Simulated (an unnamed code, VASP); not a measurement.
## One calculation of GdO, two programs

INCAR

```
SYSTEM = GdO
ALGO = Normal ; EDIFF = 1E-7
ENCUT = 520 ; GGA = PE
ISIF = 2 ; ISMEAR = 0
ISPIN = 2 ; LASPH = .True.
LCHARG = .False. ; LDAU = .True.
LDAUJ = 0 0 ; LDAUL = 3 -1
LDAUPRINT = 1 ; LDAUTYPE = 2
LDAUU = 6 0 ; LMAXMIX = 6
LORBIT = 11 ; LREAL = .False.
LWAVE = .False. ; MAGMOM = 7.81 -0.04
NBANDS = 23 ; NELM = 150
PREC = Accurate ; SIGMA = 0.05
```

File KPOINTS:

```
k-points
0
Gamma
  10 10 10
  0 0 0
```

The input POSCAR:

```
GdO
1.0
    3.0230379480      0.0377340891      0.0005608837
    0.0377340891      3.0768340018      0.0179314534
    0.0005608837      0.0179314534      3.0815720619
Gd O
1 1
Direct
    0.0271856572     -0.0080043574      0.0158614431
    0.4728143428      0.5080043574      0.4841385569
```

Input for the unnamed code:

```yaml
crystal:
  lattice:
    - [3.023037948, 0.0377340891, 0.0005608837]
    - [0.0377340891, 3.0768340018, 0.0179314534]
    - [0.0005608837, 0.0179314534, 3.0815720619]
  atoms:
    - { symbol: Gd, position: [0.0271856572, -0.0080043574, 0.0158614431], spin: 7.9 }
    - { symbol: O, position: [0.4728143428, 0.5080043574, 0.4841385569] }
basis:
  ecutwfc: 420
  ecutrho_ratio: 4
kpoints:
  mp_grid: { grid: [10, 10, 10] }
hamiltonian:
  xc: pbe
  hubbard:
    sites:
      - { species: Gd, l: f, u_eff: 6.0, starting_ns: start.occupation_matrices }
    ns_hold: { iters: 6 }
scf:
  occupations: { method: gaussian, width: 0.05 }
  lower_state_search: "off"
output:
  forces: true
  stress: true
  eigenvalues: true
  populations: true
  hubbard: { sites: [{ species: Gd, l: f }] }
magnetization:
  spin_polarized: true
```

Change from the starting cell: all atoms moved at random (sigma 0.06 Å), cell strained at random (1 %).

Alike in both runs: task single point; functional PBE; k mesh 10 × 10 × 10; occupations gaussian, width 0.05 eV; collinear spin; Hubbard terms Gd f U = 6.0 eV.

|  | VASP | unnamed code |
| --- | --- | --- |
| version | VASP 6.6.1 | unnamed code |
| potentials or method | VASP PAW PBE potentials, release 64 (Gd, O), cutoff 520 eV | scalar-relativistic, plane waves, PAW |
| valence electrons in the cell | 24 | 24 |

```tsv
	VASP	unnamed code	unnamed code less VASP
gap on the k mesh at the Fermi level (eV)	none	none	-
pressure (GPa)	-1.7	-1.5	+0.19
traceless stress, the component that is largest in VASP (GPa)	3.63	3.63	-0.005
rms of the force components (eV/Å)	0.304	0.298	-0.0056
net moment per atom (μB)	3.77	3.76	-0.003
size of the moment on the site where the two differ most (μB)	7.12	7.10	-0.020
```

Site moments also hang on the region over which each program counts them. The programs project onto different local orbitals, so the same U acts differently, and such runs can settle in different states. Atom by atom the forces differ by 0.006 eV/Å (rms over components). A gap of «none» marks a metal or a gap that the smearing closes. The unnamed code's warnings: filled band counts differ across k points.

Neither program's run includes spin-orbit coupling.

Cost of the runs:

- unnamed code: 89 s of wall time on 2 threads of an Arm Neoverse V2, started by `dft run input.yaml --threads 2 --pin off --max-ram 2662MiB --backend cpu --events-out ev --progress --plain --runs-dir out`.

Each time is that of a single run on a shared host, so it is rough. A time includes anything else that the run computed. The unnamed code was a development build. These times show the scale of the cost.
